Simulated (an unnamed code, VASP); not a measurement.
## One calculation of Na, two programs

Contents of INCAR:

```
PREC = Accurate
ENCUT = 520
EDIFF = 1E-6
ISMEAR = -1
SIGMA = 0.08
LREAL = False
LASPH = True
NELM = 80
ALGO = Normal
ISIF = 2
LWAVE = False
LCHARG = True
LELF = True
LVHAR = True
NBANDS = 14
```

KPOINTS

```
regular mesh
0
Gamma
  10 10 10
```

POSCAR

```
Na
1.0
    0.0000000000      3.0692168154      3.0692168154
    3.0692168154      0.0000000000      3.0692168154
    3.0692168154      3.0692168154      0.0000000000
Na
2
Direct
   -0.1250000000     -0.1250000000     -0.1250000000
    0.1250000000      0.1250000000      0.1250000000
```

Input for the unnamed code:

```yaml
crystal:
  lattice:
    - [0.0, 3.0692168154, 3.0692168154]
    - [3.0692168154, 0.0, 3.0692168154]
    - [3.0692168154, 3.0692168154, 0.0]
  atoms:
    - { symbol: Na, position: [-0.125, -0.125, -0.125] }
    - { symbol: Na, position: [0.125, 0.125, 0.125] }
kpoints:
  mp_grid: { grid: [10, 10, 10] }
  band_path:
    path:
      - [0.0, 0.0, 0.0]
      - [0.5, 0.0, 0.5]
      - [0.625, 0.25, 0.625]
      - [0.375, 0.375, 0.75]
      - [0.0, 0.0, 0.0]
      - [0.5, 0.5, 0.5]
      - [0.5, 0.25, 0.75]
      - [0.5, 0.0, 0.5]
    npoints: 8
scf:
  occupations: { method: fermi_dirac, width: 0.08 }
hamiltonian:
  xc: lda
  pseudopotentials: { kind: paw }
output:
  forces: true
  stress: true
  eigenvalues: true
  populations: true
  dos: { projected: true, de: 0.2, e_range: [-14, 8] }
  write_density: true
  write_potential: true
  elf: true
  volumetric_format: npy
```

Change from the starting cell: volume scaled by 0.6, PAW files.

Alike in both runs: task single point; functional LDA; k mesh 10 × 10 × 10; occupations fermi-dirac, width 0.08 eV; no spin polarisation.

|  | VASP | unnamed code |
| --- | --- | --- |
| version | VASP 6.6.1 | unnamed code |
| potentials or method | VASP PAW LDA potentials, release 64 (Na_pv) | PAW with the unnamed code's default frozen-core files, scalar-relativistic |
| plane-wave cutoff (eV) | 520 | 420 |
| valence electrons in the cell | 14 | 18 |

|  | VASP | unnamed code | unnamed code less VASP |
| --- | --- | --- | --- |
| pressure (GPa) | 4.4 | 4.4 | +0.02 |

LDA's correlation is that of Perdew and Zunger in VASP and of Perdew and Wang (1992) in the unnamed code. VASP's potentials hold 14 valence electrons a cell and the unnamed code's 18, so a difference there can come from the potentials and not from the codes.

How long it took:

|  | unnamed code | VASP |
| --- | --- | --- |
| wall time | 2.9 s | not given |
| run on | 1 thread | 1 core |
| processor | Arm Neoverse V1 | Intel Xeon Platinum 8275CL (Skylake/Cascade Lake) |
| launch command | `dft run input.yaml --threads 1 --pin off --max-ram 2048MiB --backend cpu --events-out ev --progress --plain --runs-dir out` | `mpirun -np 1 vasp_std > vasp.out` |

Each run was timed once on a host shared with other jobs, which can slow it. A time includes anything else that the run computed. The unnamed code was a development build. These times show the scale of the cost.
